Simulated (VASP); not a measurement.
Set up this calculation in VASP 6.6.1, as the native input.

```yaml
Task: single point
Functional: PBE
Potentials_or_basis: VASP PAW PBE potentials, release 64 (Rb_sv, Cl)
Cutoff: 500 eV
k_mesh: 6 × 6 × 6
Occupations: fermi-dirac, width 0.03 eV
Spin: no spin polarisation
Dipole_correction: no
Further_INCAR_settings: ALGO = Normal; EDIFF = 1e-06; NBANDS = 15
```

The structure of RbCl lies in POSCAR:

```
RbCl
1.0
    0.0000000000      3.2297513325      3.2297513325
    3.2297513325      0.0000000000      3.2297513325
    3.2297513325      3.2297513325      0.0000000000
Rb Cl
1 1
Direct
    0.0000000000      0.0000000000      0.0000000000
    0.5000000000      0.5000000000      0.5000000000
```

One way to write it, as run:

INCAR

```
ALGO = Normal
EDIFF = 1E-6
ENCUT = 500
GGA = PE
GGA_COMPAT = False
ISIF = 2
ISMEAR = -1
LASPH = True
LCHARG = True
LELF = True
LREAL = False
LVHAR = True
LWAVE = False
NBANDS = 15
NELM = 120
PREC = Accurate
SIGMA = 0.03
```

KPOINTS

```
k-points
0
Gamma
  6 6 6
```

Potentials or basis: VASP PAW PBE potentials, release 64 (Rb_sv, Cl).

Command:

```sh
$ cat potpaw_PBE.64/Rb_sv/POTCAR potpaw_PBE.64/Cl/POTCAR > POTCAR
$ mpirun -np 1 vasp_std > vasp.out
```

Results of the run:

| Item | Value |
| --- | --- |
| Pressure | 2.0 GPa |
| Band gap on the k mesh | 5.18 eV |

It took 36 s on 1 thread of Intel Xeon 8259CL, with other jobs on the host, peak memory 0.2 GiB.
